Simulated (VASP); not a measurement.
# Ir (P6/mmm) in VASP: notebook

Ir is run at these levels: PBEsol; tasks: single point, relaxation of cell and atoms.

Everything below comes from runs of VASP 6.6.1. Logs are shortened: lines on timing, memory, paths and dates and some standing lists are left out, and cuts for length are marked.

### Step 1. The cell of the first run

It takes space group P6/mmm (No. 191, hexagonal). Conventional cell: a = 4.146 Å, b = 4.146 Å, c = 2.534 Å, α = 90.00°, β = 90.00°, γ = 120.00°. Ir (site symmetry 6/mmm) has 14 Ir at 2.53 to 2.71 Å within 3.3 Å. Ir (site symmetry -6m2) has 11 Ir at 2.39 to 2.71 Å within 3.2 Å.

This isn't the form of Ir at room conditions, which is fcc.

### Step 2. Single point, PBEsol

INCAR reads:

```
PREC = Accurate ; ENCUT = 500
EDIFF = 1E-6 ; ISMEAR = -1
SIGMA = 0.05 ; LREAL = F
LASPH = T ; NELM = 120
ALGO = Normal ; ISIF = 2
LWAVE = F ; LCHARG = F
GGA = PS ; NBANDS = 20
GGA_COMPAT = F
```

KPOINTS reads:

```
Automatic mesh
0
Gamma
  9 9 12
```

POSCAR reads:

```
Ir
1.0
    4.1457865091      0.0000000000      0.0000000000
   -2.0728932545      3.5903564356      0.0000000000
    0.0000000000      0.0000000000      2.5338201952
Ir
3
Direct
    0.0000000000      0.0000000000      0.0000000000
    0.3333333333      0.6666666667      0.5000000000
    0.6666666667      0.3333333333      0.5000000000
```

Potentials or basis: VASP PAW PBE potentials, release 64 (Ir).

Launch:

```bash
$ cat potpaw_PBE.64/Ir/POTCAR > POTCAR
$ mpirun -np 1 vasp_std > vasp.out
```

OUTCAR:

```text
PREC = Accurate
   ENCUT = 500
   EDIFF = 1E-6
   ISMEAR = -1
   LREAL = F
   LASPH = T
   NELM = 120
   ISIF = 2
   GGA = PS

 ion  position               nearest neighbor table
   1  0.000  0.000  0.000-   2 2.71   3 2.71   2 2.71   3 2.71   3 2.71   3 2.71   2 2.71   2 2.71
                             3 2.71   3 2.71   2 2.71   2 2.71
   2  0.333  0.667  0.500-   3 2.39   3 2.39   3 2.39   1 2.71   1 2.71   1 2.71   1 2.71   1 2.71
                             1 2.71
   3  0.667  0.333  0.500-   2 2.39   2 2.39   2 2.39   1 2.71   1 2.71   1 2.71   1 2.71   1 2.71
                             1 2.71

  LATTYP: Found a hexagonal cell.
 ALAT       =     4.1457865091
 C/A-ratio  =     0.6111796132

  Lattice vectors:

 A1 = (   4.1457865091,   0.0000000000,   0.0000000000)
 A2 = (  -2.0728932545,   3.5903564356,   0.0000000000)
 A3 = (   0.0000000000,   0.0000000000,   2.5338201952)

Analysis of symmetry for initial positions (statically):
=====================================================================
 Subroutine PRICEL returns:
 Original cell was already a primitive cell.

 Routine SETGRP: Setting up the symmetry group for a
 hexagonal supercell.

 Subroutine GETGRP returns: Found 24 space group operations
 (whereof 24 operations were pure point group operations)
 out of a pool of 24 trial point group operations.

The static configuration has the point symmetry D_6h.

Analysis of symmetry for dynamics (positions and initial velocities):
=====================================================================
 Subroutine PRICEL returns:
 Original cell was already a primitive cell.

 Routine SETGRP: Setting up the symmetry group for a
 hexagonal supercell.

 Subroutine GETGRP returns: Found 24 space group operations
 (whereof 24 operations were pure point group operations)
 out of a pool of 24 trial point group operations.

The dynamic configuration has the point symmetry D_6h.

 Subroutine INISYM returns: Found 24 space group operations
 (whereof 24 operations are pure point group operations),
 and found     1 'primitive' translations

----------------------------------------------------------------------------------------

                                     Primitive cell

  volume of cell :      37.7155

[... 84 lines left out ...]
   ISPIN  =      1    spin polarized calculation?
   LNONCOLLINEAR =      F non collinear calculations
   LSORBIT =      F    spin-orbit coupling
   LASPH  =      T    aspherical Exc in radial PAW
   ENCUT  =  500.0 eV  36.75 Ry    6.06 a.u.   7.56  7.56  4.62*2*pi/ulx,y,z
   NELM   =    120;   NELMIN=  2; NELMDL= -5     # of ELM steps
   EDIFF  = 0.1E-05   stopping-criterion for ELM
   LREAL  =      F    real-space projection
   EDIFFG = 0.1E-04   stopping-criterion for IOM
   NSW    =      0    number of steps for IOM
   IBRION =     -1    ionic relax: 0-MD 1-quasi-New 2-CG
   NFREE  =      0    steps in history (QN), initial steepest desc. (CG)
   ISIF   =      2    stress and relaxation
   ISYM   =      2    0-nonsym 1-usesym 2-fastsym
   POTIM  = 0.5000    time-step for ionic-motion
   TEBEG  =    0.0;   TEEND  =   0.0 temperature during run
   PSTRESS=    0.0 pullay stress
   NELECT =      27.0000    total number of electrons
   NUPDOWN=      -1.0000    fix difference up-down
   EMIN   =  10.00;   EMAX   =-10.00  energy-range for DOS
   EFERMI =   0.00;   METHOD = LEGACY
   ISMEAR =    -1;   SIGMA  =   0.05  broadening in eV -4-tet -1-fermi 0-gaus
   EFERMI_NEDOS =   21; number of points for ismear=-14 and -15
   IALGO  =     38    algorithm
   IMIX   =      4    mixing-type and parameters
     AMIX     =   0.40;   BMIX     =  1.00
     AMIX_MAG =   1.60;   BMIX_MAG =  1.00
  volume/ion in A,a.u.               =      12.57        84.84
  Fermi-wavevector in a.u.,A,eV,Ry     =   1.464500  2.767503 29.181227  2.144760
  Thomas-Fermi vector in A             =   2.580468
   LORBIT       =      0    0 simple, 1 ext, 2 COOP (PROOUT), +10 PAW based schemes
   GGA     = PS    functional components
   LHFCALC =     F    Hartree Fock is set to
   AEXX    =    0.0000 exact exchange contribution
   IVDW    =     0    specifies the selected vdW correction
   LEPSILON=     F    determine dielectric tensor
   LRPA    =     F    only Hartree local field effects (RPA)
 non-spin polarized calculation
  energy-cutoff  :      500.00
  volume of cell :       37.72
 maximum number of plane-waves:       973
 NGX is ok and might be reduce to    30

 number of electron      27.0000007 magnetization

 Free energy of the ion-electron system (eV)
  ---------------------------------------------------
  ext. energy  EPLUGINS =         0.00000000
  ---------------------------------------------------
  free energy    TOTEN  =       -27.22734373 eV

  energy without entropy =      -27.19554371  energy(sigma->0) =      -27.21144372

 E-fermi :  12.4119     XC(G=0): -14.7847

 val. band max:       12.4097444817   @ k =   0.4444   0.0000   0.0833
 cond. band min:      12.4164871225   @ k =   0.4444   0.1111   0.2500
 fundamental gap:      0.0067426408
 Fermi energy:        12.4118835493

 k-point     1 :       0.0000    0.0000    0.0000
  band No.  band energies     occupation
      1      -0.0776      2.00000
      2       3.5655      2.00000
      3       6.3951      2.00000
      4       6.8103      2.00000
      5       6.8103      2.00000
      6       6.8586      2.00000
[... 541 lines left out ...]
     19      25.1006      0.00000
     20      26.6300      0.00000

 [... further k-points ...]

------------------------ aborting loop because EDIFF is reached ----------------------------------------

  FORCE on cell =-STRESS in cart. coord.  units (eV):
  Direction    XX          YY          ZZ          XY          YZ          ZX
  --------------------------------------------------------------------------------------
  -------------------------------------------------------------------------------------
  Total       17.5097869     17.5097869     17.4908644      0.0000000      0.0000000      0.0000000
  in kB      743.8256500    743.8256500    743.0218112      0.0000000      0.0000000      0.0000000
  external PRESSURE =     743.5577037 kB  Pullay stress =       0.0000000 kB

 VOLUME and BASIS-vectors are now :
 -----------------------------------------------------------------------------
  energy-cutoff  :      500.00
  volume of cell :       37.72
      direct lattice vectors                 reciprocal lattice vectors
     4.145786509  0.000000000  0.000000000     0.241208754  0.139261939  0.000000000
    -2.072893254  3.590356436  0.000000000     0.000000000  0.278523879  0.000000000
     0.000000000  0.000000000  2.533820195     0.000000000  0.000000000  0.394660995

 POSITION                                       TOTAL-FORCE (eV/Angst)
 -----------------------------------------------------------------------------------
      0.00000      0.00000      0.00000         0.000000      0.000000      0.000000
     -0.00000      2.39357      1.26691         0.000000      0.000000      0.000000
      2.07289      1.19679      1.26691        -0.000000      0.000000     -0.000000
 -----------------------------------------------------------------------------------
    total drift:                               -0.000000      0.000000      0.000000

  FREE ENERGIE OF THE ION-ELECTRON SYSTEM (eV)
  ---------------------------------------------------
  free  energy   TOTEN  =       -27.2273437287 eV

  energy  without entropy=      -27.1955437077  energy(sigma->0) =      -27.21144372
```

Run time: 45 s. Hardware: 1 thread of Intel Xeon 8481C, shared host; peak memory 0.18 GiB.

Results:

* Free energy: -27.2273 eV
* Pressure: 74.4 GPa
* Band gap on the k mesh: zero (an odd number of electrons rules out a gap without spin polarisation)

Stress tensor (GPa, compression positive):
```
74.38  0.00  0.00
 0.00 74.38  0.00
 0.00  0.00 74.30
```

Caveat: the cell stands under pressure; the PAW data sets were made with another functional, which shifts forces and pressure a little; spin-orbit coupling is left out, which moves the levels of the heavy elements.

### Step 3. Relaxation of cell and atoms, PBEsol, target pressure 72 GPa, at which the enthalpy is minimised

INCAR reads:

```
PREC = Accurate ; ENCUT = 500
EDIFF = 1E-7 ; ISMEAR = -1
SIGMA = 0.05 ; LREAL = F
LASPH = T ; NELM = 120
ALGO = Normal ; ISIF = 3
LWAVE = F ; LCHARG = F
GGA = PS ; IBRION = 2
NSW = 60 ; EDIFFG = -0.005
PSTRESS = 720.0 ; GGA_COMPAT = F
NELMIN = 4
```

KPOINTS reads:

```
regular mesh
0
Gamma
  18 18 16
```

POSCAR reads:

```
Ir
1.0
    2.4966312355      0.0000000000      0.0000000000
   -1.2483156178      2.1621460738      0.0000000000
    0.0000000000      0.0000000000      2.3468333614
Ir
1
Direct
    0.0000000000      0.0000000000      0.0000000000
```

Potentials or basis: VASP PAW PBE potentials, release 64 (Ir).

Launch:

```bash
$ cat potpaw_PBE.64/Ir/POTCAR > POTCAR
$ mpirun -np 1 vasp_std > vasp.out
```

It took 2.6 min on 1 thread of Intel Xeon 8481C, shared host; peak memory 0.16 GiB.

The run converged. Its results:

```yaml
Free_energy: -8.7901 eV
Relaxed_volume: 13.19 Å³/atom
Relaxed_cell: a = 2.509 Å, b = 2.509 Å, c = 2.420 Å, α = 90.00°, β = 90.00°, γ = 120.00°
Space_group_after_relaxing_to_0.1_Å: P6/mmm (No. 191)
Energy_change_on_relaxing_the_run_minimises_the_enthalpy: -299.2 meV/atom
Ionic_steps: 10
Pressure_after_relaxing: 72.0 GPa
Band_gap_on_the_k_mesh: zero (an odd number of electrons rules out a gap without spin polarisation)
```

The path:
```
step  energy change (eV)  largest force (eV/Å)  pressure (GPa)  volume (Å³)
   1              0.0000                0.0000           99.97        12.67
   2             -0.5396                0.0000          -22.06        17.11
   3             -0.3672                0.0000           64.02        13.35
   4             -0.3220                0.0000           68.89        13.25
   5             -0.3167                0.0000           69.45        13.24
   6             -0.1817                0.0000           83.79        13.01
   7             -0.2957                0.0000           72.39        13.18
   8             -0.2952                0.0000           72.44        13.18
   9             -0.3149                0.0000           70.34        13.23
  10             -0.2992                0.0000           72.02        13.19
```

Final structure:
```cif
data_structure
_symmetry_space_group_name_H-M 'P 1'
_symmetry_Int_Tables_number 1
_cell_length_a 2.5086
_cell_length_b 2.5086
_cell_length_c 2.4204
_cell_angle_alpha 90.000
_cell_angle_beta 90.000
_cell_angle_gamma 120.000
_cell_volume 13.19
loop_
_atom_site_label
_atom_site_type_symbol
_atom_site_fract_x
_atom_site_fract_y
_atom_site_fract_z
_atom_site_occupancy
Ir1 Ir 0.00000 0.00000 0.00000 1
```

Levels at points of the mesh, in eV from the Fermi level:
```tsv
k point	band 1	band 2	band 3	band 4	band 5	band 6	band 7	band 8
(0.00, 0.00, 0.00)	-11.46	-7.85	-3.95	-3.95	2.05	2.05	15.13	16.22
(0.50, 0.00, 0.00)	-8.77	-6.49	-2.05	-0.52	1.15	2.69	8.93	14.85
(0.00, 0.00, 0.50)	-8.30	-3.19	-3.19	-1.98	-1.37	-1.37	7.75	18.58
(0.50, 0.00, 0.50)	-8.49	-7.31	-2.87	3.02	4.27	5.81	6.19	16.77
```

Caveat: the cell is relaxed towards a set pressure, so the run minimises the enthalpy, not the energy; the PAW data sets were made with another functional, which shifts forces and pressure a little; spin-orbit coupling is left out, which moves the levels of the heavy elements.

### Step 4. Single point, PBEsol

INCAR reads:

```
  PREC = Accurate
  ENCUT = 500
  EDIFF = 1E-6
  ISMEAR = -1
  SIGMA = 0.05
  LREAL = F
  LASPH = T
  NELM = 120
  ALGO = Normal
  ISIF = 2
  LWAVE = F
  LCHARG = F
  GGA = PS
  NBANDS = 10
  GGA_COMPAT = F
```

KPOINTS reads:

```
Automatic mesh
0
Gamma
  18 18 16
```

POSCAR reads:

```
Ir
1.0
    2.5058958893      0.0000000000      0.0000000000
   -1.2529479446      2.1701694993      0.0000000000
    0.0000000000      0.0000000000      2.4191137085
Ir
1
Direct
    0.0000000000      0.0000000000      0.0000000000
```

Launch:

```bash
$ cat potpaw_PBE.64/Ir/POTCAR > POTCAR
$ mpirun -np 1 vasp_std > vasp.out
```

Wall time 22 s (1 thread of Intel Xeon 8481C, shared host); peak memory 0.16 GiB.

Results (log left out):

```
Free energy            : -8.7742 eV
Pressure               : 73.8 GPa
Band gap on the k mesh : zero (an odd number of electrons rules out a gap without spin polarisation)
```

Stress tensor (GPa, compression positive):
```
74.09  0.00  0.00
 0.00 74.09  0.00
 0.00  0.00 73.30
```

Levels at points of the mesh, in eV from the Fermi level:
| k point | band 1 | band 2 | band 3 | band 4 | band 5 | band 6 | band 7 | band 8 |
| --- | --- | --- | --- | --- | --- | --- | --- | --- |
| (0.00, 0.00, 0.00) | -11.49 | -7.88 | -3.96 | -3.96 | 2.06 | 2.06 | 15.13 | 16.22 |
| (0.50, 0.00, 0.00) | -8.80 | -6.50 | -2.07 | -0.52 | 1.16 | 2.71 | 8.97 | 14.87 |
| (0.00, 0.00, 0.50) | -8.33 | -3.20 | -3.20 | -2.00 | -1.37 | -1.37 | 7.76 | 18.58 |
| (0.50, 0.00, 0.50) | -8.52 | -7.34 | -2.88 | 3.04 | 4.28 | 5.82 | 6.21 | 16.82 |

Caveat: the cell stands under pressure; the PAW data sets were made with another functional, which shifts forces and pressure a little; spin-orbit coupling is left out, which moves the levels of the heavy elements.

### Step 5. Summary

| task | cell | k mesh | gap on the mesh (eV) | pressure (GPa) |
| --- | --- | --- | --- | --- |
| single point | a = 4.146, b = 4.146, c = 2.534 Å, angles 90.0, 90.0, 120.0°, 3 atoms, atomic positions A | 9 × 9 × 12 | none | 74.4 |
| relaxation of cell and atoms | relaxed to 72 GPa from a = 2.497, b = 2.497, c = 2.347 Å, angles 90.0, 90.0, 120.0°, 1 atom, atomic positions B | 18 × 18 × 16 | none | 72.0 |
| single point | a = 2.506, b = 2.506, c = 2.419 Å, angles 90.0, 90.0, 120.0°, 1 atom, atomic positions B | 18 × 18 × 16 | none | 73.8 |

Alike in all rows: level PBEsol; potentials or basis VASP PAW PBE potentials, release 64 (Ir); no spin polarisation; cutoff (eV) 500; smearing fermi-dirac 0.05 eV.

Caveats: the PAW data sets were made with another functional, which shifts forces and pressure a little; spin-orbit coupling is left out, which moves the levels of the heavy elements; the cell stands under pressure (at least some runs); the cell is relaxed towards a set pressure, so the run minimises the enthalpy, not the energy (at least some runs).

Absolute energies hang on the potentials; compare differences alone.
